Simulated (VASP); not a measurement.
# Al3GaN4 (P-43m) in VASP: elastic constants with LDA

Aim: the elastic constants of Al3GaN4 with LDA.

All numbers are computed with VASP 6.6.1; they aren't measurements. Logs are shortened: lines on timing, memory, paths and dates and some standing lists are left out, and cuts for length are marked.

## 1. The cell of the first run

It takes space group P-43m (No. 215, cubic). The conventional cell has a = 4.370 Å, b = 4.370 Å, c = 4.370 Å, α = 90.00°, β = 90.00°, γ = 90.00°. Within 2.5 Å of Al (site symmetry -42m) lie 4 N at 1.88 Å. Ga (site symmetry -43m) has 4 N at 1.93 Å within 2.6 Å. N (site symmetry 3m) has 3 Al at 1.88 Å and 1 Ga at 1.93 Å within 2.5 Å.

## 2. Elastic constants, LDA

Input file INCAR:

```
SYSTEM = Al3GaN4
ALGO     = Normal         ! electronic algorithm
EDIFF    = 1E-8           ! SCF threshold, eV
ENCUT    = 600            ! plane-wave cutoff, eV
GGA      = CA             ! functional
IBRION   = 6              ! ionic algorithm
ISIF     = 3              ! what is computed and relaxed
ISMEAR   = 0              ! smearing method
LASPH    = .TRUE.         ! aspherical terms in the spheres
LCHARG   = .TRUE.         ! write CHGCAR
LREAL    = .FALSE.        ! projectors in reciprocal space
LWAVE    = .FALSE.        ! write WAVECAR
NELM     = 60             ! most SCF steps
NFREE    = 2            
NSW      = 1              ! ionic steps
POTIM    = 0.015          ! step
PREC     = Accurate       ! precision mode
SIGMA    = 0.01           ! smearing width, eV
```

Input file KPOINTS:

```
k-points
0
G
  6 6 6
  0 0 0
```

Input file POSCAR:

```
Al3GaN4
1.0
    4.3701992198      0.0000000000      0.0000000000
    0.0000000000      4.3701992198      0.0000000000
    0.0000000000      0.0000000000      4.3701992198
Al Ga N
3 1 4
Direct
    0.5000000000      0.5000000000      0.0000000000
    0.5000000000      0.0000000000      0.5000000000
    0.0000000000      0.5000000000      0.5000000000
    0.0000000000      0.0000000000      0.0000000000
    0.7448926836      0.7448926836      0.2551073164
    0.7448926836      0.2551073164      0.7448926836
    0.2551073164      0.7448926836      0.7448926836
    0.2551073164      0.2551073164      0.2551073164
```

Potentials or basis: VASP PAW LDA potentials, release 64 (Al, Ga_d, N).

On the command line:

```sh
cat potpaw_LDA.64/Al/POTCAR potpaw_LDA.64/Ga_d/POTCAR potpaw_LDA.64/N/POTCAR > POTCAR
mpirun -np 1 vasp_std > vasp.out
```

OUTCAR:

```text
SYSTEM = Al3GaN4
   EDIFF = 1E-8
   ENCUT = 600
   GGA = CA
   IBRION = 6
   ISIF = 3
   ISMEAR = 0
   LASPH = .TRUE.
   LREAL = .FALSE.
   NELM = 60
   NFREE = 2
   NSW = 1
   POTIM = 0.015
   PREC = Accurate

 ion  position               nearest neighbor table
   1  0.500  0.500  0.000-   5 1.88   6 1.88   7 1.88   8 1.88   3 3.09   4 3.09   2 3.09   2 3.09
                             3 3.09   2 3.09   4 3.09   2 3.09   3 3.09   4 3.09   3 3.09   4 3.09
   2  0.500  0.000  0.500-   5 1.88   6 1.88   7 1.88   8 1.88   3 3.09   4 3.09   1 3.09   1 3.09
                             4 3.09   1 3.09   3 3.09   1 3.09   3 3.09   4 3.09   4 3.09   3 3.09
   3  0.000  0.500  0.500-   5 1.88   6 1.88   7 1.88   8 1.88   2 3.09   4 3.09   1 3.09   1 3.09
                             4 3.09   2 3.09   4 3.09   4 3.09   1 3.09   2 3.09   1 3.09   2 3.09
   4  0.000  0.000  0.000-   5 1.93   6 1.93   7 1.93   8 1.93   2 3.09   3 3.09   1 3.09   2 3.09
                             3 3.09   1 3.09   3 3.09   3 3.09   1 3.09   2 3.09   2 3.09   1 3.09
   5  0.745  0.745  0.255-   1 1.88   2 1.88   3 1.88   4 1.93
   6  0.745  0.255  0.745-   1 1.88   2 1.88   3 1.88   4 1.93
   7  0.255  0.745  0.745-   1 1.88   2 1.88   3 1.88   4 1.93
   8  0.255  0.255  0.255-   1 1.88   2 1.88   3 1.88   4 1.93

  LATTYP: Found a simple cubic cell.
 ALAT       =     4.3701992198

  Lattice vectors:

 A1 = (   4.3701992198,   0.0000000000,   0.0000000000)
 A2 = (   0.0000000000,   4.3701992198,   0.0000000000)
 A3 = (   0.0000000000,   0.0000000000,   4.3701992198)

Analysis of symmetry for initial positions (statically):
=====================================================================
 Subroutine PRICEL returns:
 Original cell was already a primitive cell.

 Routine SETGRP: Setting up the symmetry group for a
 simple cubic supercell.

 Subroutine GETGRP returns: Found 24 space group operations
 (whereof 24 operations were pure point group operations)
 out of a pool of 48 trial point group operations.

The static configuration has the point symmetry T_d .

Analysis of symmetry for dynamics (positions and initial velocities):
=====================================================================
 Subroutine PRICEL returns:
 Original cell was already a primitive cell.

 Routine SETGRP: Setting up the symmetry group for a
 simple cubic supercell.

 Subroutine GETGRP returns: Found 24 space group operations
 (whereof 24 operations were pure point group operations)
 out of a pool of 48 trial point group operations.

The dynamic configuration has the point symmetry T_d .

 Subroutine INISYM returns: Found 24 space group operations
 (whereof 24 operations are pure point group operations),
 and found     1 'primitive' translations

----------------------------------------------------------------------------------------

                                     Primitive cell

  volume of cell :      83.4649

  direct lattice vectors                    reciprocal lattice vectors
     4.370199220  0.000000000  0.000000000     0.228822520  0.000000000  0.000000000
     0.000000000  4.370199220  0.000000000     0.000000000  0.228822520  0.000000000
     0.000000000  0.000000000  4.370199220     0.000000000  0.000000000  0.228822520

  length of vectors
     4.370199220  4.370199220  4.370199220     0.228822520  0.228822520  0.228822520

  position of ions in fractional coordinates (direct lattice)
     0.500000000  0.500000000  0.000000000
     0.500000000  0.000000000  0.500000000
     0.000000000  0.500000000  0.500000000
[... 141 lines left out ...]
  Total        0.3462279      0.3462279      0.3462279      0.0000000      0.0000000     -0.0000000
  in kB        6.6461316      6.6461316      6.6461316      0.0000000      0.0000000     -0.0000000
  external PRESSURE =       6.6461316 kB  Pullay stress =       0.0000000 kB
[... 107 lines left out ...]
  FREE ENERGIE OF THE ION-ELECTRON SYSTEM (eV)
  ---------------------------------------------------
  free  energy   TOTEN  =       -63.0471682416 eV

  energy  without entropy=      -63.0471682416  energy(sigma->0) =      -63.04716824

[... ionic steps 4 to 18 ...]

--------------------------------------- Ionic step       19  -------------------------------------------

 number of electron      41.9999997 magnetization

------------------------ aborting loop because EDIFF is reached ----------------------------------------
[... 79 lines left out ...]
--------------------------------------- Ionic step       21  -------------------------------------------

 number of electron      41.9999997 magnetization

 Free energy of the ion-electron system (eV)
  ---------------------------------------------------
  ext. energy  EPLUGINS =         0.00000000
  ---------------------------------------------------
  free energy    TOTEN  =       -63.06794791 eV

  energy without entropy =      -63.06794791  energy(sigma->0) =      -63.06794791

 E-fermi :   5.7861     XC(G=0): -11.6017

 val. band max:        5.7209791197   @ k =   0.0000   0.0000   0.0000
 cond. band min:       9.0685740644   @ k =   0.0000   0.0000   0.0000
 fundamental gap:      3.3475949447
 Fermi energy:         5.7860767178

 k-point     1 :       0.0000    0.0000    0.0000
  band No.  band energies     occupation
      1      -9.4787      2.00000
      2      -7.7643      2.00000
      3      -7.7633      2.00000
      4      -7.7487      2.00000
      5      -7.0527      2.00000
      6      -7.0514      2.00000
[... 685 lines left out ...]
     25      10.5760      0.00000
     26      13.5021      0.00000

 [... further k-points ...]

------------------------ aborting loop because EDIFF is reached ----------------------------------------

  FORCE on cell =-STRESS in cart. coord.  units (eV):
  Direction    XX          YY          ZZ          XY          YZ          ZX
  --------------------------------------------------------------------------------------
  -------------------------------------------------------------------------------------
  Total        0.3298916      0.3570258      0.3570258      0.0074339      0.1459365     -0.0074339
  in kB        6.3325431      6.8534062      6.8534062      0.1427001      2.8013728     -0.1427001
  external PRESSURE =       6.6797852 kB  Pullay stress =       0.0000000 kB
[... 23 lines left out ...]
  FREE ENERGIE OF THE ION-ELECTRON SYSTEM (eV)
  ---------------------------------------------------
  free  energy   TOTEN  =       -63.0679479142 eV

  energy  without entropy=      -63.0679479142  energy(sigma->0) =      -63.06794791

 INTERNAL STRAIN TENSORS FROM STRAINED CELLS
 ============================================

 INTERNAL STRAIN TENSOR FOR ION    1 for displacements in x,y,z  (eV/Angst):
          X           Y           Z          XY          YZ          ZX
  --------------------------------------------------------------------------------
  x    -0.00000     0.00000    -0.00000     0.00000     9.21446     0.00000
  y     0.00000    -0.00000     0.00000     0.00000     0.00000     9.21427
  z    -0.00000     0.00000     0.00000    10.32532     0.00000     0.00000

 INTERNAL STRAIN TENSORS FROM DISPLACED ATOMS
 ============================================

 INTERNAL STRAIN TENSOR FOR ION    1 for displacements in x,y,z  (eV/Angst):
          X           Y           Z          XY          YZ          ZX
  --------------------------------------------------------------------------------
  x     0.00000     0.00000     0.00000     0.00000     9.21444     0.00000
  y     0.00000     0.00000     0.00000     0.00000     0.00000     9.21444
  z     0.00000     0.00000     0.00000    10.32285     0.00000     0.00000

 INTERNAL STRAIN TENSOR FOR ION    8 for displacements in x,y,z  (eV/Angst):
          X           Y           Z          XY          YZ          ZX
  --------------------------------------------------------------------------------
  x    -1.06659     0.26514     0.26514     0.50834    -9.72357     0.50834
  y     0.26514    -1.06659     0.26514     0.50834     0.50834    -9.72357
  z     0.26514     0.26514    -1.06659    -9.72357     0.50834     0.50834

 Eigenvectors and eigenvalues of the dynamical matrix
 ----------------------------------------------------

   1 f  =   21.588609 THz   135.645234 2PiTHz  720.118497 cm-1    89.283274 meV
             X         Y         Z           dx          dy          dz
      2.185100  2.185100  0.000000     0.000000    0.000000   -0.000000
      2.185100  0.000000  2.185100    -0.000000   -0.000000   -0.000000
      0.000000  2.185100  2.185100     0.000000    0.000000    0.000000
      0.000000  0.000000  0.000000     0.000000    0.000000    0.000000
      3.255329  3.255329  1.114870    -0.181087   -0.226325   -0.407412
      3.255329  1.114870  3.255329    -0.181087    0.226325    0.407412
      1.114870  3.255329  3.255329     0.181087   -0.226325    0.407412
      1.114870  1.114870  1.114870     0.181087    0.226325   -0.407412
[... 243 lines left out ...]
  24 f/i=    0.001529 THz     0.009610 2PiTHz    0.051018 cm-1     0.006325 meV
             X         Y         Z           dx          dy          dz
      2.185100  2.185100  0.000000    -0.011325   -0.016061    0.360714
      2.185100  0.000000  2.185100    -0.011325   -0.016060    0.360730
      0.000000  2.185100  2.185100    -0.011325   -0.016061    0.360730
      0.000000  0.000000  0.000000    -0.018212   -0.025828    0.580101
      3.255329  3.255329  1.114870    -0.008168   -0.011579    0.259883
      3.255329  1.114870  3.255329    -0.008150   -0.011579    0.259883
      1.114870  3.255329  3.255329    -0.008167   -0.011562    0.259882
      1.114870  1.114870  1.114870    -0.008151   -0.011563    0.259882

--------------------------------------------------------------------------------------------------------

 ELASTIC MODULI CONTR FROM IONIC RELAXATION (kBar)
 Direction    XX          YY          ZZ          XY          YZ          ZX
 --------------------------------------------------------------------------------
 XX          -3.6873      1.4130      1.4130     -0.0000      0.0000     -0.0000
 YY           1.4130     -3.6873      1.4130     -0.0000     -0.0000      0.0000
 ZZ           1.4130      1.4130     -3.6873      0.0000     -0.0000      0.0000
 XY          -0.0000     -0.0000      0.0000   -495.9505     -0.0000     -0.0000
 YZ           0.0000     -0.0000      0.0000      0.0000   -495.9505     -0.0000
 ZX          -0.0000     -0.0000      0.0000     -0.0000     -0.0000   -495.9505
 --------------------------------------------------------------------------------

 TOTAL ELASTIC MODULI (kBar)
 Direction    XX          YY          ZZ          XY          YZ          ZX
 --------------------------------------------------------------------------------
 XX        2978.8148   1664.8331   1664.8331     -0.0000      0.0000     -0.0000
 YY        1664.8331   2978.8148   1664.8331     -0.0000     -0.0000      0.0000
 ZZ        1664.8331   1664.8331   2978.8148      0.0000     -0.0000      0.0000
 XY          -0.0000     -0.0000      0.0000   1790.7590     -0.0000     -0.0000
 YZ           0.0000     -0.0000      0.0000      0.0000   1790.7590     -0.0000
 ZX          -0.0000     -0.0000      0.0000     -0.0000     -0.0000   1790.7590
 --------------------------------------------------------------------------------
```

Wall time 74 min (1 thread of Oxide Virtual Turin-like, shared host); peak memory 0.42 GiB.

Results:

| Quantity | Value |
| --- | --- |
| Elastic constants C11, C12, C44 | 298, 166, 179 GPa |
| Voigt bulk modulus | 210 GPa |
| Highest phonon frequency at Γ, LO-TO splitting left out | 720 cm⁻¹ |

Phonon frequencies in cm⁻¹ (negative: imaginary):
```csv
q point,frequencies
"(0.000, 0.000, 0.000)",0 0 0 248 248 248 335 335 335 530 530 530 628 628 628 679 679 679 680 680 680 706 720 720
```

Elastic tensor in Voigt notation (GPa, in the Cartesian axes of the cell as first typed):
```
298 166 166   0   0   0
166 298 166   0   0   0
166 166 298   0   0   0
  0   0   0 179   0   0
  0   0   0   0 179   0
  0   0   0   0   0 179
```

Clamped-ion elastic tensor (GPa):
```
298 166 166   0   0   0
166 298 166   0   0   0
166 166 298   0   0   0
  0   0   0 229   0   0
  0   0   0   0 229   0
  0   0   0   0   0 229
```
